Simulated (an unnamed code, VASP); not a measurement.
# Li3TeH in VASP and in the unnamed code

```xyz
5
Lattice="4.1557 0.0000 0.0000 0.0000 4.1557 0.0000 0.0000 0.0000 4.1557" Properties=species:S:1:pos:R:3 pbc="T T T"
Li    2.0779    0.0000    2.0779
Li    0.0000    2.0779    2.0779
Li    2.0779    2.0779    0.0000
Te    0.0000    0.0000    0.0000
H     2.0779    2.0779    2.0779
```

Alike in both runs: task single point; functional r2SCAN; k mesh 6 × 6 × 6; no spin polarisation.

```csv
,VASP,unnamed code
version,VASP 6.6.1,unnamed code
potentials or method,"VASP PAW PBE potentials, release 64 (Li_sv, Te, H)","plane waves, PAW"
plane-wave cutoff (eV),830,500
occupations,"gaussian, width 0.01 eV",fixed
valence electrons in the cell,16,26
```

```csv
,VASP,unnamed code,unnamed code less VASP
gap on the k mesh at the Fermi level (eV),3.52,3.42,-0.105
pressure (GPa),0.8,1.1,+0.24
```

VASP's potentials were made for PBE, not for r2SCAN. VASP's potentials hold 16 valence electrons a cell and the unnamed code's 26, so a difference there can come from the potentials and not from the codes.

Neither program's run includes spin-orbit coupling.

Time and hardware:

- unnamed code: 4.5 s of wall time on 2 threads of an Arm Neoverse N1, started by `dft run input.yaml --threads 2 --pin off --max-ram 3686MiB --backend cpu --events-out ev --progress --plain --runs-dir out`.

Each run was timed once on a shared host, so it is rough. A time includes anything else that the run computed. The unnamed code was a development build. These times show the scale of the cost.
